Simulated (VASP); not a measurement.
Write the native input for VASP 6.6.1 that does the following.

| Item | Value |
| --- | --- |
| Task | single point |
| Functional | PBEsol |
| Potentials or basis | VASP PAW PBE potentials, release 64 (B, N) |
| Cutoff | 600 eV |
| k mesh | 9 × 9 × 6 |
| Occupations | gaussian, width 0.02 eV |
| Spin | no spin polarisation |
| Dipole correction | no |
| Further INCAR settings | ALGO = Normal; EDIFF = 1e-06; NBANDS = 16 |

The structure of BN lies in POSCAR:

```
BN
1.0
    2.5385370396      0.0000000000      0.0000000000
   -1.2692685198      2.1984375648      0.0000000000
    0.0000000000      0.0000000000      4.2656941373
B N
2 2
Direct
    0.3333333333      0.6666666667     -0.0002814119
    0.6666666667      0.3333333333      0.4997185881
    0.3333333333      0.6666666667      0.3742814119
    0.6666666667      0.3333333333      0.8742814119
```

This cell differs from its parent crystal: strained cell.

One way to write it, as run:

INCAR

```
SYSTEM = BN
PREC = Accurate
ENCUT = 600
EDIFF = 1E-6
ISMEAR = 0
SIGMA = 0.02
LREAL = .FALSE.
LASPH = .TRUE.
NELM = 120
ALGO = Normal
ISIF = 2
LWAVE = .FALSE.
LCHARG = .FALSE.
GGA = PS
NBANDS = 16
GGA_COMPAT = .FALSE.
```

KPOINTS

```
regular mesh
0
G
  9 9 6
  0 0 0
```

Potentials or basis: VASP PAW PBE potentials, release 64 (B, N).

Launch:

```console
$ cat potpaw_PBE.64/B/POTCAR potpaw_PBE.64/N/POTCAR > POTCAR
$ mpirun -np 1 vasp_std > vasp.out
```

Results of the run:

- Pressure: -4.5 GPa
- Largest force: 0.011 eV/Å
- Band gap on the k mesh: 4.92 eV (least direct gap 7.97 eV)

Caveat: the cell differs from its parent crystal (strained cell); the stress differs along the axes, from -14 to 1 GPa; the PAW data sets were made with another functional, which shifts forces and pressure a little.

It took 25 s on 1 thread of Intel Xeon 8259CL, on a shared host, peak memory 0.14 GiB.
